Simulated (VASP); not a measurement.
# PdPtSe2 (P4_2/m) in VASP: single point with PBE

Aim: the single point of PdPtSe2 with PBE.

Program: VASP 6.6.1. These are calculated values, not measurements. Logs are shortened: lines on timing, memory, paths and dates and some standing lists are left out, and cuts for length are marked.

## 1. The cell of the first run

It takes space group P4_2/m (No. 84, tetragonal). Conventional cell: a = 6.813 Å, b = 6.813 Å, c = 7.033 Å, α = 90.00°, β = 90.00°, γ = 90.00°. Pd (site symmetry 2/m) has 4 Se at 2.46 Å within 3.2 Å. Within 3.3 Å of Pd (site symmetry -4) lie 4 Se at 2.50 Å. Pt (site symmetry m) has 4 Se at 2.47 to 2.48 Å and 1 Pt at 3.19 Å within 3.3 Å. Within 3.3 Å of Se (site symmetry 1) lie 2 Pd at 2.46 to 2.50 Å and 2 Pt at 2.47 to 2.48 Å and 1 Se at 3.21 Å.

## 2. Single point, PBE

INCAR reads:

```
PREC     = Accurate       # precision mode
ENCUT    = 500            # plane-wave cutoff, eV
EDIFF    = 1E-6           # SCF threshold, eV
ISMEAR   = 0              # smearing method
SIGMA    = 0.15           # smearing width, eV
LREAL    = False          # projectors in reciprocal space
LASPH    = True           # aspherical terms in the spheres
NELM     = 120            # most SCF steps
ALGO     = Normal         # electronic algorithm
ISIF     = 2              # what is computed and relaxed
LWAVE    = False          # write WAVECAR
LCHARG   = True           # write CHGCAR
GGA      = PE             # functional
LELF     = True           # ELF
LVHAR    = True         
NBANDS   = 78             # bands
GGA_COMPAT= False
```

KPOINTS reads:

```
regular mesh
0
Gamma
  2 2 2
```

POSCAR reads:

```
PdPtSe2
1.0
    6.8130086277      0.0000000000      0.0000000000
    0.0000000000      6.8130086277      0.0000000000
    0.0000000000      0.0000000000      7.0332955042
Pd Pt Se
4 4 8
Direct
    0.0000000000      0.5000000000      0.0000000000
    0.5000000000      0.0000000000      0.5000000000
    0.0000000000      0.0000000000      0.7500000000
    0.0000000000      0.0000000000      0.2500000000
    0.2677898239      0.5278034993      0.5000000000
    0.7322101761      0.4721965007      0.5000000000
    0.4721965007      0.2677898239      0.0000000000
    0.5278034993      0.7322101761      0.0000000000
    0.8033529715      0.6909219761      0.7720057772
    0.1966470285      0.3090780239      0.7720057772
    0.8033529715      0.6909219761      0.2279942228
    0.1966470285      0.3090780239      0.2279942228
    0.6909219761      0.1966470285      0.2720057772
    0.6909219761      0.1966470285      0.7279942228
    0.3090780239      0.8033529715      0.2720057772
    0.3090780239      0.8033529715      0.7279942228
```

Potentials or basis: VASP PAW PBE potentials, release 64 (Pd, Pt, Se).

On the command line:

```
$ cat potpaw_PBE.64/Pd/POTCAR potpaw_PBE.64/Pt/POTCAR potpaw_PBE.64/Se/POTCAR > POTCAR
$ mpirun -np 1 vasp_std > vasp.out
```

OUTCAR:

```text
PREC = Accurate
   ENCUT = 500
   EDIFF = 1E-6
   ISMEAR = 0
   LREAL = False
   LASPH = True
   NELM = 120
   ISIF = 2
   GGA = PE

 ion  position               nearest neighbor table
   1  0.000  0.500  0.000-   9 2.46  10 2.46  11 2.46  12 2.46
   2  0.500  0.000  0.500-  13 2.46  14 2.46  15 2.46  16 2.46
   3  0.000  0.000  0.750-   9 2.50  10 2.50  14 2.50  16 2.50
   4  0.000  0.000  0.250-  11 2.50  12 2.50  13 2.50  15 2.50
   5  0.268  0.528  0.500-  10 2.47  12 2.47  15 2.48  16 2.48   6 3.19
   6  0.732  0.472  0.500-   9 2.47  11 2.47  13 2.48  14 2.48   5 3.19
   7  0.472  0.268  0.000-  13 2.47  14 2.47  10 2.48  12 2.48   8 3.19
   8  0.528  0.732  0.000-  15 2.47  16 2.47   9 2.48  11 2.48   7 3.19
   9  0.803  0.691  0.772-   1 2.46   6 2.47   8 2.48   3 2.50
  10  0.197  0.309  0.772-   1 2.46   5 2.47   7 2.48   3 2.50
  11  0.803  0.691  0.228-   1 2.46   6 2.47   8 2.48   4 2.50
  12  0.197  0.309  0.228-   1 2.46   5 2.47   7 2.48   4 2.50
  13  0.691  0.197  0.272-   2 2.46   7 2.47   6 2.48   4 2.50
  14  0.691  0.197  0.728-   2 2.46   7 2.47   6 2.48   3 2.50
  15  0.309  0.803  0.272-   2 2.46   8 2.47   5 2.48   4 2.50
  16  0.309  0.803  0.728-   2 2.46   8 2.47   5 2.48   3 2.50

  LATTYP: Found a simple tetragonal cell.
 ALAT       =     6.8130086277
 C/A-ratio  =     1.0323332743

  Lattice vectors:

 A1 = (   6.8130086277,   0.0000000000,   0.0000000000)
 A2 = (   0.0000000000,   6.8130086277,   0.0000000000)
 A3 = (   0.0000000000,   0.0000000000,   7.0332955042)

Analysis of symmetry for initial positions (statically):
=====================================================================
 Subroutine PRICEL returns:
 Original cell was already a primitive cell.

 Routine SETGRP: Setting up the symmetry group for a
 simple tetragonal supercell.

 Subroutine GETGRP returns: Found  8 space group operations
 (whereof  4 operations were pure point group operations)
 out of a pool of 16 trial point group operations.

The static configuration has the point symmetry C_2h.
 The point group associated with its full space group is C_4h.

Analysis of symmetry for dynamics (positions and initial velocities):
=====================================================================
 Subroutine PRICEL returns:
 Original cell was already a primitive cell.

 Routine SETGRP: Setting up the symmetry group for a
 simple tetragonal supercell.

 Subroutine GETGRP returns: Found  8 space group operations
 (whereof  4 operations were pure point group operations)
 out of a pool of 16 trial point group operations.

The dynamic configuration has the point symmetry C_2h.
 The point group associated with its full space group is C_4h.

 Subroutine INISYM returns: Found  8 space group operations
 (whereof  4 operations are pure point group operations),
 and found     1 'primitive' translations

----------------------------------------------------------------------------------------

                                     Primitive cell

  volume of cell :     326.4651

  direct lattice vectors                    reciprocal lattice vectors
     6.813008628  0.000000000  0.000000000     0.146778032  0.000000000  0.000000000
     0.000000000  6.813008628  0.000000000     0.000000000  0.146778032  0.000000000
     0.000000000  0.000000000  7.033295504     0.000000000  0.000000000  0.142180860

  length of vectors
     6.813008628  6.813008628  7.033295504     0.146778032  0.146778032  0.142180860

  position of ions in fractional coordinates (direct lattice)
     0.000000000  0.500000000  0.000000000
     0.500000000  0.000000000  0.500000000
     0.000000000  0.000000000  0.750000000
     0.000000000  0.000000000  0.250000000
     0.267789824  0.527803499  0.500000000
     0.732210176  0.472196501  0.500000000
[... 8 lines left out ...]
     0.309078024  0.803352971  0.272005777
     0.309078024  0.803352971  0.727994223

  ion indices of the primitive-cell ions
   primitive index   ion index
                 1           1
                 2           2
                 3           3
                 4           4
                 5           5
                 6           6
[... 8 lines left out ...]
                15          15
                16          16

----------------------------------------------------------------------------------------

 KPOINTS: regular mesh

Automatic generation of k-mesh.
 Grid dimensions read from file:
 generate k-points for:    2    2    2

 Generating k-lattice:

  Cartesian coordinates                     Fractional coordinates (reciprocal lattice)
     0.073389016  0.000000000  0.000000000     0.500000000  0.000000000  0.000000000
     0.000000000  0.073389016  0.000000000     0.000000000  0.500000000  0.000000000
     0.000000000  0.000000000  0.071090430     0.000000000  0.000000000  0.500000000

  Length of vectors
     0.073389016  0.073389016  0.071090430

  Shift w.r.t. Gamma in fractional coordinates (k-lattice)
     0.000000000  0.000000000  0.000000000

 Subroutine IBZKPT returns following result:
 ===========================================

 Found      6 irreducible k-points:

 Following reciprocal coordinates:
            Coordinates               Weight
  0.000000  0.000000  0.000000      1.000000
  0.500000  0.000000  0.000000      2.000000
  0.500000  0.500000  0.000000      1.000000
  0.000000  0.000000  0.500000      1.000000
  0.500000  0.000000  0.500000      2.000000
  0.500000  0.500000  0.500000      1.000000
   k-points           NKPTS =      6   k-points in BZ     NKDIM =      6   number of bands    NBANDS=     78
   number of dos      NEDOS =    301   number of ions     NIONS =     16
   total plane-waves  NPLWV = 135000
   dimension x,y,z NGX =    50 NGY =   50 NGZ =   54
   dimension x,y,z NGXF=   100 NGYF=  100 NGZF=  108
   ions per type =               4   4   8
   NGX,Y,Z   is equivalent  to a cutoff of  12.20, 12.20, 12.76 a.u.
   NGXF,Y,Z  is equivalent  to a cutoff of  24.40, 24.40, 25.53 a.u.
 SYSTEM =  unknown system
   PREC   = accura    normal or accurate (medium, high low for compatibility)
   ISTART =      0    job   : 0-new  1-cont  2-samecut
   ICHARG =      2    charge: 1-file 2-atom 10-const
   ISPIN  =      1    spin polarized calculation?
   LNONCOLLINEAR =      F non collinear calculations
   LSORBIT =      F    spin-orbit coupling
   LASPH  =      T    aspherical Exc in radial PAW
   ENCUT  =  500.0 eV  36.75 Ry    6.06 a.u.  12.42 12.42 12.82*2*pi/ulx,y,z
   NELM   =    120;   NELMIN=  2; NELMDL= -5     # of ELM steps
   EDIFF  = 0.1E-05   stopping-criterion for ELM
   LREAL  =      F    real-space projection
   EDIFFG = 0.1E-04   stopping-criterion for IOM
   NSW    =      0    number of steps for IOM
   IBRION =     -1    ionic relax: 0-MD 1-quasi-New 2-CG
   NFREE  =      0    steps in history (QN), initial steepest desc. (CG)
   ISIF   =      2    stress and relaxation
   ISYM   =      2    0-nonsym 1-usesym 2-fastsym
   POTIM  = 0.5000    time-step for ionic-motion
   TEBEG  =    0.0;   TEEND  =   0.0 temperature during run
   PSTRESS=    0.0 pullay stress
   NELECT =     128.0000    total number of electrons
   NUPDOWN=      -1.0000    fix difference up-down
   EMIN   =  10.00;   EMAX   =-10.00  energy-range for DOS
   EFERMI =   0.00;   METHOD = LEGACY
   ISMEAR =     0;   SIGMA  =   0.15  broadening in eV -4-tet -1-fermi 0-gaus
   EFERMI_NEDOS =   21; number of points for ismear=-14 and -15
   IALGO  =     38    algorithm
   IMIX   =      4    mixing-type and parameters
     AMIX     =   0.40;   BMIX     =  1.00
     AMIX_MAG =   1.60;   BMIX_MAG =  1.00
  volume/ion in A,a.u.               =      20.40       137.69
  Fermi-wavevector in a.u.,A,eV,Ry     =   1.198209  2.264287 19.533949  1.435705
  Thomas-Fermi vector in A             =   2.334104
   LORBIT       =      0    0 simple, 1 ext, 2 COOP (PROOUT), +10 PAW based schemes
   GGA     = PE    functional components
   LHFCALC =     F    Hartree Fock is set to
   AEXX    =    0.0000 exact exchange contribution
   IVDW    =     0    specifies the selected vdW correction
   LEPSILON=     F    determine dielectric tensor
   LRPA    =     F    only Hartree local field effects (RPA)
 non-spin polarized calculation
 Gauss-broadening in eV      SIGMA  =   0.15
  energy-cutoff  :      500.00
  volume of cell :      326.47
 maximum number of plane-waves:      8322
 NGX is ok and might be reduce to    50

 number of electron     128.0000012 magnetization

 Free energy of the ion-electron system (eV)
  ---------------------------------------------------
  ext. energy  EPLUGINS =         0.00000000
  ---------------------------------------------------
  free energy    TOTEN  =       -78.17311105 eV

  energy without entropy =      -78.10638108  energy(sigma->0) =      -78.13974607

 E-fermi :   5.6404     XC(G=0): -10.7155

 val. band max:        5.5980000954   @ k =   0.5000   0.0000   0.0000
 cond. band min:       5.7063486278   @ k =   0.5000   0.5000   0.5000
 fundamental gap:      0.1083485324
 Fermi energy:         5.6404062306

 k-point     1 :       0.0000    0.0000    0.0000
  band No.  band energies     occupation
      1      -8.9252      2.00000
      2      -7.8763      2.00000
      3      -7.8763      2.00000
      4      -7.7924      2.00000
      5      -7.5914      2.00000
      6      -7.3565      2.00000
[... 68 lines left out ...]
     75       8.5801      0.00000
     76      10.0952      0.00000

 k-point     2 :       0.5000    0.0000    0.0000
  band No.  band energies     occupation
      1      -8.5530      2.00000
      2      -8.4194      2.00000
      3      -7.8577      2.00000
      4      -7.6931      2.00000
      5      -7.5272      2.00000
      6      -7.4708      2.00000
[... 68 lines left out ...]
     75       9.6314      0.00000
     76       9.9011      0.00000

 k-point     3 :       0.5000    0.5000    0.0000
  band No.  band energies     occupation
      1      -8.2738      2.00000
      2      -8.2038      2.00000
      3      -8.2038      2.00000
      4      -7.7938      2.00000
      5      -7.5999      2.00000
      6      -7.3783      2.00000
[... 68 lines left out ...]
     75      10.2089      0.00000
     76      10.2089      0.00000

 k-point     4 :       0.0000    0.0000    0.5000
  band No.  band energies     occupation
      1      -8.4748      2.00000
      2      -8.4748      2.00000
      3      -7.8460      2.00000
      4      -7.8460      2.00000
      5      -7.3964      2.00000
      6      -7.3964      2.00000
[... 68 lines left out ...]
     75      10.0987      0.00000
     76      10.0987      0.00000

 k-point     5 :       0.5000    0.0000    0.5000
  band No.  band energies     occupation
      1      -8.2113      2.00000
      2      -8.1670      2.00000
      3      -8.1632      2.00000
      4      -8.0237      2.00000
      5      -7.6272      2.00000
      6      -7.3707      2.00000
[... 68 lines left out ...]
     75      10.0225      0.00000
     76      10.3847      0.00000

 k-point     6 :       0.5000    0.5000    0.5000
  band No.  band energies     occupation
      1      -8.1059      2.00000
      2      -8.1059      2.00000
      3      -7.9286      2.00000
      4      -7.9286      2.00000
      5      -7.6290      2.00000
      6      -7.6290      2.00000
[... 68 lines left out ...]
     75      10.9801      0.00000
     76      10.9801      0.00000
 [bands above 76 left out]

------------------------ aborting loop because EDIFF is reached ----------------------------------------

  FORCE on cell =-STRESS in cart. coord.  units (eV):
  Direction    XX          YY          ZZ          XY          YZ          ZX
  --------------------------------------------------------------------------------------
  -------------------------------------------------------------------------------------
  Total        0.2087188      0.2087188      0.2547398     -0.0000004      0.0000000      0.0000000
  in kB        1.0243196      1.0243196      1.2501743     -0.0000019      0.0000000      0.0000000
  external PRESSURE =       1.0996045 kB  Pullay stress =       0.0000000 kB

 VOLUME and BASIS-vectors are now :
 -----------------------------------------------------------------------------
  energy-cutoff  :      500.00
  volume of cell :      326.47
      direct lattice vectors                 reciprocal lattice vectors
     6.813008628  0.000000000  0.000000000     0.146778032  0.000000000  0.000000000
     0.000000000  6.813008628  0.000000000     0.000000000  0.146778032  0.000000000
     0.000000000  0.000000000  7.033295504     0.000000000  0.000000000  0.142180860

 POSITION                                       TOTAL-FORCE (eV/Angst)
 -----------------------------------------------------------------------------------
      0.00000      3.40650      0.00000        -0.000000      0.000000      0.000000
      3.40650      0.00000      3.51665        -0.000000      0.000000      0.000000
      0.00000      0.00000      5.27497        -0.000000      0.000000      0.000000
      0.00000      0.00000      1.75832        -0.000000      0.000000      0.000000
      1.82445      3.59593      3.51665         0.028424      0.049430      0.000000
      4.98855      3.21708      3.51665        -0.028424     -0.049430     -0.000000
[... 8 lines left out ...]
      2.10575      5.47325      1.91310        -0.030512      0.011426      0.028877
      2.10575      5.47325      5.12020        -0.030512      0.011426     -0.028877
 -----------------------------------------------------------------------------------
    total drift:                                0.000000      0.000000      0.000000

  FREE ENERGIE OF THE ION-ELECTRON SYSTEM (eV)
  ---------------------------------------------------
  free  energy   TOTEN  =       -78.1731110504 eV

  energy  without entropy=      -78.1063810813  energy(sigma->0) =      -78.13974607
```

Run time: 4.2 min. Hardware: 1 thread of Intel Xeon (Emerald Rapids), shared host; peak memory 0.42 GiB.

What came out:

```yaml
Free_energy: -78.1731 eV
Pressure: 0.1 GPa
Largest_force: 0.057 eV/Å
Band_gap_on_the_k_mesh: zero (bands 64 and 65 overlap by 0.12 eV)
```

Forces in eV/Å, atoms in the order of the input:
```
Pd   0.000  0.000  0.000
Pd   0.000  0.000  0.000
Pd   0.000  0.000  0.000
Pd   0.000  0.000  0.000
Pt   0.028  0.049  0.000
Pt  -0.028 -0.049  0.000
Pt  -0.049  0.028  0.000
Pt   0.049 -0.028  0.000
Se   0.011  0.031  0.029
Se  -0.011 -0.031  0.029
Se   0.011  0.031 -0.029
Se  -0.011 -0.031 -0.029
Se   0.031 -0.011  0.029
Se   0.031 -0.011 -0.029
Se  -0.031  0.011  0.029
Se  -0.031  0.011 -0.029
```

Levels at points of the mesh, in eV from the Fermi level:
```tsv
k point	band 62	band 63	band 64	band 65	band 66	band 67
(0.00, 0.00, 0.00)	-0.41	-0.19	-0.19	-0.16	1.58	2.01
(0.50, 0.00, 0.00)	-0.53	-0.22	-0.04	0.95	1.37	1.54
(0.50, 0.50, 0.00)	-0.73	-0.51	-0.51	0.84	0.90	0.91
(0.00, 0.00, 0.50)	-0.43	-0.05	-0.05	0.79	0.79	1.48
(0.50, 0.00, 0.50)	-0.54	-0.52	-0.30	0.60	0.79	1.46
(0.50, 0.50, 0.50)	-0.56	-0.41	-0.41	0.07	0.07	0.84
```

Caveat: the k points lie up to 0.46 Å⁻¹ apart; spin-orbit coupling is left out, which moves the levels of the heavy elements.

The gap in the log of VASP goes by the Fermi energy; the results here count the filled bands.